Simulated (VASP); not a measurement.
Here is a VASP 6.6.1 calculation.

The input INCAR:

```
ALGO = Normal ; EDIFF = 1E-6
ENCUT = 520 ; GGA = PS
ISIF = 2 ; ISMEAR = -1
LASPH = True ; LCHARG = False
LREAL = Auto ; LWAVE = False
NBANDS = 86 ; NELM = 60
PREC = Accurate ; SIGMA = 0.02
```

The input KPOINTS:

```
k-points
0
Gamma
  2 2 2
```

Contents of POSCAR:

```
CdTe
1.0
    0.0000000000      6.5598024895      6.5598024895
    6.5598024895      0.0000000000      6.5598024895
    6.5598024895      6.5598024895      0.0000000000
Cd Te
8 8
Direct
    0.0008226620      0.0086902769     -0.0098061641
   -0.0043112579      0.0015341925      0.4974312878
   -0.0010471352      0.4955624815      0.0023746142
    0.0010459156      0.4971555173      0.5024340299
    0.5063727918      0.0008874505     -0.0064351785
    0.4924010296      0.0028516865      0.5010319297
    0.4981294795      0.4979755115      0.0008292933
    0.4960432887      0.4995162591      0.5018160235
    0.1260502128      0.1262942751      0.1261767410
    0.1172606189      0.1294861395      0.6220172797
    0.1182406027      0.6324461760      0.1272523070
    0.1324726623      0.6255234828      0.6225677536
    0.6322653017      0.1090356762      0.1199367666
    0.6351869598      0.1257859518      0.6239771710
    0.6259866828      0.6243588899      0.1310952580
    0.6218253532      0.6233927784      0.6360721236
```

Potentials or basis: VASP PAW PBE potentials, release 64 (Cd, Te).

Command:

```console
$ cat potpaw_PBE.64/Cd/POTCAR potpaw_PBE.64/Te/POTCAR > POTCAR
$ mpirun -np 1 vasp_std > vasp.out
```

(1) What does it give for the largest force?

(2) What does it give for the band gap on the k mesh?

(3) Predict the pressure.

## Answers

(1) 0.908 eV/Å.

(2) 0.50 eV.

(3) -0.8 GPa.

Caveat: the atoms stand as in a frame of molecular dynamics; semilocal functionals underestimate gaps, and a narrow one can read as zero; the PAW data sets were made with another functional, which shifts forces and pressure a little; spin-orbit coupling is left out, which moves the levels of the heavy elements.

Timing: the PBEsol single point behind this (16 atoms in its input) needed 8.2 min of wall time on one MPI rank of Intel Xeon Platinum 8559C (Emerald Rapids). The host was shared, so the time is rough.
